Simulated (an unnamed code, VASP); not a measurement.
## SnO: VASP beside the unnamed code

```
Sn O
1.0
    -2.69046    2.69048    0.00000
    -2.69046   -2.69048    0.00000
     0.00000    0.00000   15.49482
Sn O
4 4
Direct
  0.00081 0.99919 0.41795
  0.99919 0.00081 0.11156
  0.49919 0.50081 0.57560
  0.50081 0.49919 0.26921
  0.99922 0.50078 0.03720
  0.00078 0.49922 0.34358
  0.49922 0.00078 0.03720
  0.50078 0.99922 0.34358
```

Alike in both runs: task single point; functional PBEsol; k mesh 10 × 10 × 4; occupations gaussian, width 0.15 eV; no spin polarisation.

```csv
,VASP,unnamed code
version,VASP 6.6.1,unnamed code
potentials or method,"VASP PAW PBE potentials, release 64 (Sn_d, O)","scalar-relativistic, plane waves, PAW"
plane-wave cutoff (eV),520,420
valence electrons in the cell,80,80
```

```csv
,VASP,unnamed code,unnamed code less VASP
gap on the k mesh at the Fermi level (eV),none,none,-
rms of the force components (eV/Å),0.943,0.954,+0.0116
```

VASP's potentials were made for PBE, not for PBEsol. Atom by atom the forces differ by 0.030 eV/Å (rms over components). A gap of «none» marks a metal or a gap that the smearing closes. With one functional, cell and mesh, what is left measures potentials, basis and numerics.

Time and hardware:

- unnamed code: 127 s of wall time on 2 threads of an AMD EPYC (Zen 3), started by `dft run input.yaml --threads 2 --pin off --max-ram 5120MiB --backend cpu --events-out ev --progress --plain --runs-dir out`.

Each time is that of a single run on a host shared with other jobs, which can slow it. A run may also have computed things that aren't shown. The unnamed code was a development build.
